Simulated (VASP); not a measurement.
Here is a VASP 6.6.1 calculation.

The input POSCAR:

```
HfSiO4
1.0
   -3.2826135782      3.2826135782      2.9833934541
    3.2826135782     -3.2826135782      2.9833934541
    3.2826135782      3.2826135782     -2.9833934541
Hf Si O
2 2 8
Direct
    0.0000000000      0.0000000000      0.0000000000
    0.7500000000      0.2500000000      0.5000000000
    0.2500000000      0.7500000000      0.5000000000
    0.5000000000      0.5000000000      0.0000000000
    0.1349433630      0.3198848373      0.8150585257
    0.0698848373      0.7548263116      0.6849414743
    0.0698848373      0.3849433630      0.3150585257
    0.5048263116      0.3198848373      0.1849414743
    0.6801151627      0.4951736884      0.8150585257
    0.6150566370      0.9301151627      0.6849414743
    0.2451736884      0.9301151627      0.3150585257
    0.6801151627      0.8650566370      0.1849414743
```

File INCAR.step1:

```
SYSTEM = HfSiO4
  ALGO = Normal
  EDIFF = 1E-5
  ENCUT = 660
  GGA = PE
  GGA_COMPAT = .False.
  ISMEAR = 0
  LASPH = .True.
  LCHARG = .False.
  LREAL = .False.
  LWAVE = .True.
  NBANDS = 50
  NELM = 120
  PREC = Accurate
  SIGMA = 0.02
```

INCAR.step2

```
SYSTEM = HfSiO4
  ALGO = Normal
  BPARAM = 11.95
  CPARAM = 0.0093
  EDIFF = 1E-6
  ENCUT = 660
  GGA_COMPAT = .False.
  ISIF = 2
  ISMEAR = 0
  ISTART = 1
  IVDW_NL = 2
  LASPH = .True.
  LCHARG = .False.
  LMIXTAU = .True.
  LREAL = .False.
  LUSE_VDW = .True.
  LWAVE = .False.
  METAGGA = R2SCAN
  NBANDS = 50
  NELM = 120
  PREC = Accurate
  SIGMA = 0.02
```

The input KPOINTS:

```
k-points
0
Gamma
  6 6 6
  0 0 0
```

Potentials or basis: VASP PAW PBE potentials, release 64 (Hf_pv, Si, O).

Run with:

```console
$ cat potpaw_PBE.64/Hf_pv/POTCAR potpaw_PBE.64/Si/POTCAR potpaw_PBE.64/O/POTCAR > POTCAR
$ cp INCAR.step1 INCAR
$ mpirun -np 1 vasp_std > vasp.out
$ cp INCAR.step2 INCAR
$ mpirun -np 1 vasp_std > vasp.out
```

**Question.** What does it give for the band gap on the k mesh?

**Answer.** 5.99 eV (least direct gap 6.36 eV).

**Question.** What does it give for the pressure?

**Answer.** -2.0 GPa.

**Question.** Predict the largest force.

**Answer.** 0.204 eV/Å.

Stress tensor (GPa, compression positive):
```
-2.24  0.00  0.00
 0.00 -2.24  0.00
 0.00  0.00 -1.59
```

Caveat: the PAW data sets were made with another functional, which shifts forces and pressure a little; spin-orbit coupling is left out, which moves the levels of the heavy elements. A k mesh can miss the band edges.

Cost: the VASP run behind this (12 atoms in its input) took 32 min of wall time on one MPI rank of virtual AMD Turin. The host was shared with other jobs.
